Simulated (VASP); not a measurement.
# TlBr (Pm-3m) in VASP: notebook

The runs below take TlBr through elastic constants, with PBEsol.

All numbers are computed with VASP 6.6.1; they aren't measurements. Logs are shortened: lines on timing, memory, paths and dates and some standing lists are left out, and cuts for length are marked.

## Step 1: The cell of the first run

It takes space group Pm-3m (No. 221, cubic). Conventional cell: a = 3.647 Å, b = 3.647 Å, c = 3.647 Å, α = 90.00°, β = 90.00°, γ = 90.00°. Tl (site symmetry m-3m) has 8 Br at 3.16 Å and 6 Tl at 3.65 Å within 4.2 Å. Within 4.2 Å of Br (site symmetry m-3m) lie 8 Tl at 3.16 Å and 6 Br at 3.65 Å.

## Step 2: Elastic constants, PBEsol

Contents of INCAR:

```
SYSTEM = TlBr
  PREC = Accurate
  ENCUT = 500
  EDIFF = 1E-8
  ISMEAR = 0
  SIGMA = 0.01
  LREAL = .False.
  LASPH = .True.
  NELM = 120
  ALGO = Normal
  ISIF = 3
  LWAVE = .False.
  LCHARG = .False.
  GGA = PS
  IBRION = 6
  NFREE = 2
  POTIM = 0.015
  NSW = 1
  GGA_COMPAT = .False.
```

Contents of KPOINTS:

```
Automatic mesh
0
Gamma
  6 6 6
  0 0 0
```

Contents of POSCAR:

```
TlBr
1.0
    3.6473273614      0.0000000000      0.0000000000
    0.0000000000      3.6473273614      0.0000000000
    0.0000000000      0.0000000000      3.6473273614
Tl Br
1 1
Direct
    0.0000000000      0.0000000000      0.0000000000
    0.5000000000      0.5000000000      0.5000000000
```

Potentials or basis: VASP PAW PBE potentials, release 64 (Tl_d, Br).

Command:

```
cat potpaw_PBE.64/Tl_d/POTCAR potpaw_PBE.64/Br/POTCAR > POTCAR
mpirun -np 1 vasp_std > vasp.out
```

OUTCAR:

```text
SYSTEM = TlBr
   PREC = Accurate
   ENCUT = 500
   EDIFF = 1E-8
   ISMEAR = 0
   LREAL = .False.
   LASPH = .True.
   NELM = 120
   ISIF = 3
   GGA = PS
   IBRION = 6
   NFREE = 2
   POTIM = 0.015
   NSW = 1

 ion  position               nearest neighbor table
   1  0.000  0.000  0.000-   2 3.16   2 3.16   2 3.16   2 3.16   2 3.16   2 3.16   2 3.16   2 3.16

   2  0.500  0.500  0.500-   1 3.16   1 3.16   1 3.16   1 3.16   1 3.16   1 3.16   1 3.16   1 3.16

  LATTYP: Found a simple cubic cell.
 ALAT       =     3.6473273614

  Lattice vectors:

 A1 = (   3.6473273614,   0.0000000000,   0.0000000000)
 A2 = (   0.0000000000,   3.6473273614,   0.0000000000)
 A3 = (   0.0000000000,   0.0000000000,   3.6473273614)

Analysis of symmetry for initial positions (statically):
=====================================================================
 Subroutine PRICEL returns:
 Original cell was already a primitive cell.

 Routine SETGRP: Setting up the symmetry group for a
 simple cubic supercell.

 Subroutine GETGRP returns: Found 48 space group operations
 (whereof 48 operations were pure point group operations)
 out of a pool of 48 trial point group operations.

The static configuration has the point symmetry O_h .

Analysis of symmetry for dynamics (positions and initial velocities):
=====================================================================
 Subroutine PRICEL returns:
 Original cell was already a primitive cell.

 Routine SETGRP: Setting up the symmetry group for a
 simple cubic supercell.

 Subroutine GETGRP returns: Found 48 space group operations
 (whereof 48 operations were pure point group operations)
 out of a pool of 48 trial point group operations.

The dynamic configuration has the point symmetry O_h .

 Subroutine INISYM returns: Found 48 space group operations
 (whereof 48 operations are pure point group operations),
 and found     1 'primitive' translations

[... 350 lines left out ...]
     11      11.5145      0.00000
     12      11.5171      0.00000
     13      13.6649      0.00000
     14      13.6650      0.00000
[... 377 lines left out ...]
      1      -9.9010      2.00000
      2      -5.3318      2.00000
      3      -5.2642      2.00000
      4      -5.0613      2.00000
      5      -5.0364      2.00000
      6      -5.0185      2.00000
      7      -0.7463      2.00000
      8       2.1747      2.00000
      9       3.2581      2.00000
     10       4.3917      2.00000
     11      10.0523      0.00000
     12      11.4757      0.00000
     13      12.5591      0.00000
     14      12.6630      0.00000

 [... further k-points ...]
[... 5 lines left out ...]
  --------------------------------------------------------------------------------------
  -------------------------------------------------------------------------------------
  Total        3.0175354      3.0182223      3.0182223      0.0000000      0.0000000      0.0000000
  in kB       99.6411480     99.6638303     99.6638303      0.0000000      0.0000000      0.0000000
  external PRESSURE =      99.6562695 kB  Pullay stress =       0.0000000 kB
[... 17 lines left out ...]
  FREE ENERGIE OF THE ION-ELECTRON SYSTEM (eV)
  ---------------------------------------------------
  free  energy   TOTEN  =        -5.7407003119 eV

  energy  without entropy=       -5.7407003119  energy(sigma->0) =       -5.74070031

 INTERNAL STRAIN TENSORS FROM STRAINED CELLS
 ============================================

 INTERNAL STRAIN TENSOR FOR ION    1 for displacements in x,y,z  (eV/Angst):
          X           Y           Z          XY          YZ          ZX
  --------------------------------------------------------------------------------
  x     0.00000     0.00000     0.00000     0.00000     0.00000    -0.00000
  y     0.00000     0.00000     0.00000     0.00000     0.00000     0.00000
  z     0.00000     0.00000     0.00000     0.00000     0.00000     0.00000

 INTERNAL STRAIN TENSORS FROM DISPLACED ATOMS
 ============================================

 INTERNAL STRAIN TENSOR FOR ION    1 for displacements in x,y,z  (eV/Angst):
          X           Y           Z          XY          YZ          ZX
  --------------------------------------------------------------------------------
  x     0.00000     0.00000     0.00000     0.00000     0.00000     0.00000
  y     0.00000     0.00000     0.00000     0.00000     0.00000     0.00000
  z     0.00000     0.00000     0.00000     0.00000     0.00000     0.00000

 INTERNAL STRAIN TENSOR FOR ION    2 for displacements in x,y,z  (eV/Angst):
          X           Y           Z          XY          YZ          ZX
  --------------------------------------------------------------------------------
  x     0.00000     0.00000     0.00000     0.00000     0.00000     0.00000
  y     0.00000     0.00000     0.00000     0.00000     0.00000     0.00000
  z     0.00000     0.00000     0.00000     0.00000     0.00000     0.00000

 Eigenvectors and eigenvalues of the dynamical matrix
 ----------------------------------------------------

   1 f  =    2.790479 THz    17.533097 2PiTHz   93.080360 cm-1    11.540489 meV
             X         Y         Z           dx          dy          dz
      0.000000  0.000000  0.000000     0.529691   -0.000000   -0.000000
      1.823664  1.823664  1.823664    -0.848191   -0.000000   -0.000000
[... 21 lines left out ...]
   6 f/i=    0.001547 THz     0.009719 2PiTHz    0.051594 cm-1     0.006397 meV
             X         Y         Z           dx          dy          dz
      0.000000  0.000000  0.000000    -0.794827    0.285096    0.079990
      1.823664  1.823664  1.823664    -0.496366    0.178041    0.049953

--------------------------------------------------------------------------------------------------------

 ELASTIC MODULI CONTR FROM IONIC RELAXATION (kBar)
 Direction    XX          YY          ZZ          XY          YZ          ZX
 --------------------------------------------------------------------------------
 XX           0.0000      0.0000      0.0000      0.0000      0.0000      0.0000
 YY           0.0000      0.0000      0.0000      0.0000      0.0000      0.0000
 ZZ           0.0000      0.0000      0.0000      0.0000      0.0000      0.0000
 XY           0.0000      0.0000      0.0000      0.0000      0.0000      0.0000
 YZ           0.0000      0.0000      0.0000      0.0000      0.0000      0.0000
 ZX           0.0000      0.0000      0.0000      0.0000      0.0000      0.0000
 --------------------------------------------------------------------------------

 TOTAL ELASTIC MODULI (kBar)
 Direction    XX          YY          ZZ          XY          YZ          ZX
 --------------------------------------------------------------------------------
 XX         805.6344    537.5829    537.5829      0.0000      0.0000      0.0000
 YY         537.5829    805.6344    537.5829      0.0000      0.0000     -0.0000
 ZZ         537.5829    537.5829    805.6344      0.0000     -0.0000      0.0000
 XY           0.0000      0.0000      0.0000    351.5106      0.0000      0.0000
 YZ           0.0000      0.0000     -0.0000      0.0000    351.5106      0.0000
 ZX           0.0000     -0.0000      0.0000      0.0000      0.0000    351.5106
 --------------------------------------------------------------------------------
```

OSZICAR:

```text
N       E                     dE             d eps       ncg     rms          rms(c)
DAV:   1     0.984607073107E+02    0.98461E+02   -0.10075E+04   616   0.125E+03
[... 187 lines left out ...]
DAV:   3    -0.574072051804E+01    0.47735E-04   -0.11806E-04  1300   0.796E-02    0.387E-02
DAV:   4    -0.574069906319E+01    0.21455E-04   -0.13068E-04  1176   0.640E-02    0.135E-02
DAV:   5    -0.574070032151E+01   -0.12583E-05   -0.18348E-05  1162   0.235E-02    0.593E-03
DAV:   6    -0.574070059998E+01   -0.27848E-06   -0.52700E-07  1276   0.543E-03    0.304E-03
DAV:   7    -0.574070031058E+01    0.28941E-06   -0.13438E-06  1180   0.647E-03    0.174E-03
DAV:   8    -0.574070031233E+01   -0.17551E-08   -0.12372E-07  1198   0.202E-03    0.865E-04
DAV:   9    -0.574070031187E+01    0.45998E-09   -0.11709E-08   864   0.618E-04
  17 F= -.57407003E+01 E0= -.57407003E+01  d E =-.900784E-13
```

stdout:

```text
POSCAR found type information on POSCAR TlBr
 POSCAR found :  2 types and       2 ions
 scaLAPACK will be used
 -----------------------------------------------------------------------------
|                                                                             |
|                                                                             |
|     You enforced a specific xc type in the INCAR file but a different       |
|     I HOPE YOU KNOW WHAT YOU ARE DOING!                                     |
|                                                                             |
[... 33 lines left out ...]
 Finite differences progress:
 bond charge predicted
 Finite differences progress:
 bond charge predicted
 Finite differences progress:
 bond charge predicted
 Finite differences progress:
 bond charge predicted
 Finite differences progress:
 bond charge predicted
 Finite differences progress:
```

It took 2.3 min on 1 thread of AMD EPYC 9R45 (Zen 5), shared host; peak memory 0.2 GiB.

What came out:

| Item | Value |
| --- | --- |
| Elastic constants C11, C12, C44 | 91, 64, 35 GPa |
| Voigt bulk modulus | 73 GPa |
| Highest phonon frequency at Γ, LO-TO splitting left out | 93 cm⁻¹ |

Phonon frequencies in cm⁻¹ (negative: imaginary):
```tsv
q point	frequencies
(0.000, 0.000, 0.000)	0 0 0 93 93 93
```

Elastic tensor in Voigt notation (GPa, in the Cartesian axes of the cell as first typed):
```
91 64 64  0  0  0
64 91 64  0  0  0
64 64 91  0  0  0
 0  0  0 35  0  0
 0  0  0  0 35  0
 0  0  0  0  0 35
```

Clamped-ion elastic tensor (GPa):
```
91 64 64  0  0  0
64 91 64  0  0  0
64 64 91  0  0  0
 0  0  0 35  0  0
 0  0  0  0 35  0
 0  0  0  0  0 35
```

Note on the elastic constants: the cell is under a pressure of 10.0 GPa, the mean of the first three numbers on OUTCAR's first "in kB" line. That line isn't among those quoted here. By the convention of its IBRION = 6 tables, VASP leaves the pressure out of the nine constants of the upper-left block (C11, C12, …, C33). The slopes of stress against strain, which give the moduli and decide stability, include it. So 10.0 GPa was added to those nine, and the others, such as C44, are unchanged. That makes C11 91 GPa in place of 81, and the Voigt bulk modulus 73 GPa in place of 63. The table in the OUTCAR excerpt is as VASP printed it.

Caveat: the cell is under stress, which shifts elastic constants; the PAW data sets were made with another functional, which shifts forces and pressure a little; spin-orbit coupling is left out, which moves the levels of the heavy elements.

(Part 1 of 2 ends here.)
